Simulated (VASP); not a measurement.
Here is a VASP 6.6.1 calculation.

File INCAR:

```
PREC = Accurate
ENCUT = 500
EDIFF = 1E-6
ISMEAR = 0
SIGMA = 0.05
LREAL = F
LASPH = T
NELM = 120
ALGO = Normal
ISIF = 2
LWAVE = F
LCHARG = F
GGA = PS
NBANDS = 12
GGA_COMPAT = F
```

The input KPOINTS:

```
regular mesh
0
Gamma
  22 22 22
```

Contents of POSCAR:

```
Au
1.0
    0.0000000000      1.9686328552      1.9686328552
    1.9686328552      0.0000000000      1.9686328552
    1.9686328552      1.9686328552      0.0000000000
Au
1
Direct
    0.0000000000      0.0000000000      0.0000000000
```

Potentials or basis: VASP PAW PBE potentials, release 64 (Au).

Command:

```bash
$ cat potpaw_PBE.64/Au/POTCAR > POTCAR
$ mpirun -np 1 vasp_std > vasp.out
```

Question: Estimate the band gap on the k mesh.

Answer: Zero (an odd number of electrons rules out a gap without spin polarisation).

Question: What does it give for the pressure?

Answer: 25.6 GPa.

Caveat: the cell stands under pressure; the PAW data sets were made with another functional, which shifts forces and pressure a little; spin-orbit coupling is left out, which moves the levels of the heavy elements.

The PBEsol single point behind this took 34 s of wall time on one MPI rank of Intel Xeon 8481C. The host was shared with other jobs.
